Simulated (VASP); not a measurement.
# Li (R-3m) in VASP: relaxation of cell and atoms with LDA

Aim: the relaxation of cell and atoms of Li with LDA.

All numbers are computed with VASP 6.6.1; they aren't measurements. Logs are shortened: lines on timing, memory, paths and dates and some standing lists are left out, and cuts for length are marked.

## Step 1: The cell of the first run

It takes space group R-3m (No. 166, trigonal). Conventional cell: a = 3.449 Å, b = 3.449 Å, c = 9.140 Å, α = 90.00°, β = 90.00°, γ = 120.00°. Li (site symmetry 3m) has 6 Li at 2.32 to 2.72 Å within 3.1 Å.

## Step 2: Relaxation of cell and atoms, LDA, target pressure 5.6 GPa, at which the enthalpy is minimised

Contents of INCAR:

```
PREC = Accurate
ENCUT = 600
EDIFF = 1E-6
ISMEAR = -1
SIGMA = 0.08
LREAL = F
LASPH = T
NELM = 100
ALGO = Normal
ISIF = 3
LWAVE = F
LCHARG = F
GGA = CA
IBRION = 2
NSW = 60
EDIFFG = -0.005
PSTRESS = 56.0
```

Contents of KPOINTS:

```
regular mesh
0
Gamma
  13 13 13
```

Contents of POSCAR:

```
Li
1.0
    1.7245038893     -0.9956427847      3.0466235377
    0.0000000000      1.9912855694      3.0466235377
   -1.7245038893     -0.9956427847      3.0466235377
Li
2
Direct
    0.2320000000      0.2320000000      0.2320000000
   -0.2320000000     -0.2320000000     -0.2320000000
```

Potentials or basis: VASP PAW LDA potentials, release 64 (Li_sv).

Started as:

```bash
cat potpaw_LDA.64/Li_sv/POTCAR > POTCAR
mpirun -np 1 vasp_std > vasp.out
```

OUTCAR:

```text
PREC = Accurate
   ENCUT = 600
   EDIFF = 1E-6
   ISMEAR = -1
   LREAL = F
   LASPH = T
   NELM = 100
   ISIF = 3
   GGA = CA
   IBRION = 2
   NSW = 60
   EDIFFG = -0.005
   PSTRESS = 56.0

 ion  position               nearest neighbor table
   1  0.232  0.232  0.232-   2 2.32   2 2.32   2 2.32
   2  0.768  0.768  0.768-   1 2.32   1 2.32   1 2.32

  LATTYP: Found a trigonal (rhomboedric) cell.
 ALAT       =     3.6396611380
 COS(alpha) =     0.5510102270

  Lattice vectors:

 A1 = (   1.7245038893,  -0.9956427847,   3.0466235377)
 A2 = (   0.0000000000,   1.9912855694,   3.0466235377)
 A3 = (  -1.7245038893,  -0.9956427847,   3.0466235377)

Analysis of symmetry for initial positions (statically):
=====================================================================
 Subroutine PRICEL returns:
 Original cell was already a primitive cell.

 Routine SETGRP: Setting up the symmetry group for a
 trigonal (rhombohedral) supercell.

 Subroutine GETGRP returns: Found 12 space group operations
 (whereof 12 operations were pure point group operations)
 out of a pool of 12 trial point group operations.

The static configuration has the point symmetry D_3d.

Analysis of symmetry for dynamics (positions and initial velocities):
=====================================================================
 Subroutine PRICEL returns:
 Original cell was already a primitive cell.

 Routine SETGRP: Setting up the symmetry group for a
 trigonal (rhombohedral) supercell.

 Subroutine GETGRP returns: Found 12 space group operations
 (whereof 12 operations were pure point group operations)
 out of a pool of 12 trial point group operations.

The dynamic configuration has the point symmetry D_3d.

 Subroutine INISYM returns: Found 12 space group operations
 (whereof 12 operations are pure point group operations),
 and found     1 'primitive' translations

----------------------------------------------------------------------------------------

                                     Primitive cell

  volume of cell :      31.3861

  direct lattice vectors                    reciprocal lattice vectors
     1.724503889 -0.995642785  3.046623538     0.289938459 -0.167396047  0.109410739
     0.000000000  1.991285569  3.046623538     0.000000000  0.334792095  0.109410739
    -1.724503889 -0.995642785  3.046623538    -0.289938459 -0.167396047  0.109410739

  length of vectors
     3.639661138  3.639661138  3.639661138     0.352216491  0.352216491  0.352216491

  position of ions in fractional coordinates (direct lattice)
     0.232000000  0.232000000  0.232000000
[... 72 lines left out ...]
   ISPIN  =      1    spin polarized calculation?
   LNONCOLLINEAR =      F non collinear calculations
   LSORBIT =      F    spin-orbit coupling
   LASPH  =      T    aspherical Exc in radial PAW
   ENCUT  =  600.0 eV  44.10 Ry    6.64 a.u.   7.27  7.27  7.27*2*pi/ulx,y,z
   NELM   =    100;   NELMIN=  2; NELMDL= -5     # of ELM steps
   EDIFF  = 0.1E-05   stopping-criterion for ELM
   LREAL  =      F    real-space projection
   EDIFFG = -.5E-02   stopping-criterion for IOM
   NSW    =     60    number of steps for IOM
   IBRION =      2    ionic relax: 0-MD 1-quasi-New 2-CG
   NFREE  =      1    steps in history (QN), initial steepest desc. (CG)
   ISIF   =      3    stress and relaxation
   ISYM   =      2    0-nonsym 1-usesym 2-fastsym
   POTIM  = 0.5000    time-step for ionic-motion
   TEBEG  =    0.0;   TEEND  =   0.0 temperature during run
   PSTRESS=   56.0 pullay stress
   NELECT =       6.0000    total number of electrons
   NUPDOWN=      -1.0000    fix difference up-down
   EMIN   =  10.00;   EMAX   =-10.00  energy-range for DOS
   EFERMI =   0.00;   METHOD = LEGACY
   ISMEAR =    -1;   SIGMA  =   0.08  broadening in eV -4-tet -1-fermi 0-gaus
   EFERMI_NEDOS =   21; number of points for ismear=-14 and -15
   IALGO  =     38    algorithm
   IMIX   =      4    mixing-type and parameters
     AMIX     =   0.40;   BMIX     =  1.00
     AMIX_MAG =   1.60;   BMIX_MAG =  1.00
  volume/ion in A,a.u.               =      15.69       105.90
  Fermi-wavevector in a.u.,A,eV,Ry     =   0.943074  1.782152 12.100878  0.889389
  Thomas-Fermi vector in A             =   2.070746
   LORBIT       =      0    0 simple, 1 ext, 2 COOP (PROOUT), +10 PAW based schemes
   GGA     = CA    functional components
   LHFCALC =     F    Hartree Fock is set to
   AEXX    =    0.0000 exact exchange contribution
   IVDW    =     0    specifies the selected vdW correction
   LEPSILON=     F    determine dielectric tensor
   LRPA    =     F    only Hartree local field effects (RPA)
 conjugate gradient relaxation of ions
 non-spin polarized calculation
  energy-cutoff  :      600.00
  volume of cell :       31.39
 maximum number of plane-waves:      1064
 NGX is ok and might be reduce to    30

--------------------------------------- Ionic step        1  -------------------------------------------

 number of electron       5.9999998 magnetization

 Free energy of the ion-electron system (eV)
  ---------------------------------------------------
  ext. energy  EPLUGINS =         0.00000000
  ---------------------------------------------------
  free energy    TOTEN  =        -3.68667130 eV

  energy without entropy =       -3.67307612  energy(sigma->0) =       -3.67987371

 E-fermi :   1.4057     XC(G=0):  -7.8209

 val. band max:        1.3956002981   @ k =  -0.3077   0.3077   0.3077
 cond. band min:       1.4215857058   @ k =  -0.3077   0.4615   0.2308
 fundamental gap:      0.0259854077
 Fermi energy:         1.4056538807

 k-point     1 :       0.0000    0.0000    0.0000
  band No.  band energies     occupation
      1     -44.3183      2.00000
      2     -44.1255      2.00000
      3      -2.3155      2.00000
      4       8.4400      0.00000
      5       9.5890      0.00000
      6       9.5890      0.00000
      7      11.4432      0.00000
[... 339 lines left out ...]
  energy  without entropy=       -3.6772595175  energy(sigma->0) =       -3.68334854

  enthalpy is  TOTEN    =        -2.7201330336 eV   P V=        0.9693045364

[... ionic steps 4 to 37 ...]

--------------------------------------- Ionic step       38  -------------------------------------------

 number of electron       6.0000006 magnetization

------------------------ aborting loop because EDIFF is reached ----------------------------------------
[... 71 lines left out ...]
--------------------------------------- Ionic step       40  -------------------------------------------

 number of electron       6.0000004 magnetization

 Free energy of the ion-electron system (eV)
  ---------------------------------------------------
  ext. energy  EPLUGINS =         0.00000000
  ---------------------------------------------------
  free energy    TOTEN  =        -3.86051336 eV

  energy without entropy =       -3.84584280  energy(sigma->0) =       -3.85317808

 E-fermi :   1.7462     XC(G=0):  -8.1155

 val. band max:        1.7262390277   @ k =  -0.3846   0.4615   0.2308
 cond. band min:       1.7556941288   @ k =  -0.3846  -0.4615   0.2308
 fundamental gap:      0.0294551011
 Fermi energy:         1.7461688534

 k-point     1 :       0.0000    0.0000    0.0000
  band No.  band energies     occupation
      1     -43.4405      2.00000
      2     -43.3068      2.00000
      3      -2.0477      2.00000
      4       3.3332      0.00000
      5       8.0877      0.00000
      6      14.9478      0.00000
      7      14.9478      0.00000
[... 263 lines left out ...]
  energy  without entropy=       -3.8458428041  energy(sigma->0) =       -3.85317808

  enthalpy is  TOTEN    =        -2.8704920062 eV   P V=        0.9900213584

 reached required accuracy - stopping structural energy minimisation
```

CONTCAR:

```text
Li
   1.00000000000000
     1.4541693985828235   -0.8395650935639956    3.8667535611243449
    -0.0000000000000018    1.6791301871280022    3.8667535611243493
    -1.4541693985828221   -0.8395650935639944    3.8667535611243449
  Li
     2
Direct
     0.2499533335368875    0.2499533335368875    0.2499533335368876
     0.7500466664631127    0.7500466664631128    0.7500466664631127

  0.00000000E+00  0.00000000E+00  0.00000000E+00
  0.00000000E+00  0.00000000E+00  0.00000000E+00
```

It took 7.3 min on 1 thread of Intel Xeon 6975P-C (Granite Rapids), shared host; peak memory 0.17 GiB.

What came out:

```yaml
Free_energy: -3.8605 eV
Relaxed_volume: 14.16 Å³/atom
Relaxed_cell: a = 4.216 Å, b = 4.216 Å, c = 4.216 Å, α = 40.36°, β = 40.36°, γ = 40.36°
Space_group_after_relaxing_to_0.1_Å: R-3m (No. 166)
Energy_change_on_relaxing_the_run_minimises_the_enthalpy: -86.9 meV/atom
Ionic_steps: 40
Pressure_after_relaxing: 5.6 GPa
Largest_force_after_relaxing: 0.003 eV/Å
Band_gap_on_the_k_mesh: zero (bands 3 and 4 overlap by 3.19 eV)
```

Forces on the atoms (eV/Å):
```
Li   0.000  0.000  0.003
Li   0.000  0.000 -0.003
```

The path:
```tsv
step	energy change (eV)	largest force (eV/Å)	pressure (GPa)	volume (Å³)
1	0.0000	0.7132	3.47	31.39
2	-0.0243	0.5676	4.11	30.45
3	-0.0028	0.1036	6.79	27.73
4	-0.0283	0.0546	6.11	28.32
5	-0.0483	0.0111	5.54	28.86
6	-0.0491	0.0093	5.51	28.88
7	-0.0483	0.0035	5.55	28.85
8	-0.0459	0.0173	5.63	28.76
9	-0.0405	0.0615	5.80	28.58
10	-0.0276	0.1668	6.27	28.19
11	-0.0276	0.1677	6.28	28.19
12	-0.0274	0.1707	6.29	28.18
13	-0.0271	0.1768	6.31	28.17
14	-0.0266	0.1890	6.35	28.15
15	-0.0253	0.2144	6.43	28.09
16	-0.0227	0.2686	6.61	27.98
17	-0.0159	0.3884	7.03	27.72
18	0.0098	0.6602	8.10	27.09
19	-0.0074	0.4996	7.40	27.48
20	-0.0029	0.5494	7.62	27.36
21	-0.0028	0.5617	7.65	27.35
22	-0.0022	0.5993	7.76	27.30
23	0.0006	0.6746	7.99	27.20
24	-0.0016	0.6755	7.97	27.22
25	-0.0081	0.6785	7.93	27.25
26	-0.0207	0.6832	7.87	27.33
27	-0.0446	0.6891	7.73	27.45
28	-0.0798	0.6798	7.22	27.59
29	-0.0283	0.6090	5.21	27.53
30	-0.0859	0.6631	6.92	27.61
31	-0.1052	0.5827	6.65	27.76
32	-0.1515	0.3491	5.91	28.19
33	-0.1957	0.0889	4.79	29.06
34	-0.1898	0.0273	5.07	28.82
35	-0.1889	0.0391	5.08	28.80
36	-0.1841	0.0288	5.28	28.64
37	-0.1725	0.0049	5.72	28.29
38	-0.1732	0.0003	5.67	28.31
39	-0.1743	0.0074	5.57	28.34
40	-0.1738	0.0034	5.59	28.32
```

Final structure:
```xyz
2
Lattice="1.4542 -0.8396 3.8668 0.0000 1.6791 3.8668 -1.4542 -0.8396 3.8668" Properties=species:S:1:pos:R:3 pbc="T T T"
Li    0.0000    0.0000    2.8995
Li    0.0000    0.0000    8.7007
```

Levels at points of the mesh, in eV from the Fermi level:
| k point | band 1 | band 2 | band 3 | band 4 | band 5 | band 6 |
| --- | --- | --- | --- | --- | --- | --- |
| (0.00, 0.00, 0.00) | -45.19 | -45.05 | -3.79 | 1.59 | 6.34 | 13.20 |

Caveat: the cutoff is under 1.25 times the usual one of these potentials, so pressure, stress and relaxed cells hold a basis-set (Pulay) error; the cell is relaxed towards a set pressure, so the run minimises the enthalpy, not the energy; a cell axis changed by over 15 % at a fixed basis, so the end point is rough.

The gap in the log of VASP goes by the Fermi energy; the results here count the filled bands.